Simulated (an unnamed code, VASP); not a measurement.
**One calculation of Rh, two programs**

```
Rh
1.0
     0.00000    1.89000    1.89000
     1.89000    0.00000    1.89000
     1.89000    1.89000    0.00000
Rh
1
Direct
  0.00000 0.00000 0.00000
```

Alike in both runs: task single point; functional r2SCAN; dispersion rVV10; k mesh 8 × 8 × 8; occupations gaussian, width 0.1 eV; no spin polarisation.

|  | VASP | unnamed code |
| --- | --- | --- |
| version | VASP 6.6.1 | unnamed code |
| potentials or method | VASP PAW PBE potentials, release 64 (Rh_pv) | scalar-relativistic, plane waves, PAW |
| plane-wave cutoff (eV) | 550 | 500 |
| valence electrons in the cell | 15 | 17 |

|  | VASP | unnamed code | unnamed code less VASP |
| --- | --- | --- | --- |
| gap on the k mesh at the Fermi level (eV) | none | none | - |
| pressure (GPa) | 4.2 | 2.6 | -1.59 |

VASP's potentials were made for PBE, not for r2SCAN. A gap of «none» marks a metal or a gap that the smearing closes. VASP's potentials hold 15 valence electrons a cell and the unnamed code's 17, so a difference there can come from the potentials and not from the codes.

Run times:

|  | VASP | unnamed code |
| --- | --- | --- |
| wall time | not given | 1.1 s |
| run on | 1 core | 4 threads |
| processor | Intel Xeon 8259CL | Intel Xeon Platinum 8259CL (Skylake/Cascade Lake) |
| launch command | `mpirun -np 1 vasp_std > vasp.out` | `dft run input.yaml --threads 4 --pin off --max-ram 12288MiB --backend cpu --events-out ev --progress --plain --runs-dir out` |

Each time is that of a single run on a host shared with other jobs, which can slow it. A time includes anything else that the run computed. The unnamed code was a development build. These times show the scale of the cost.
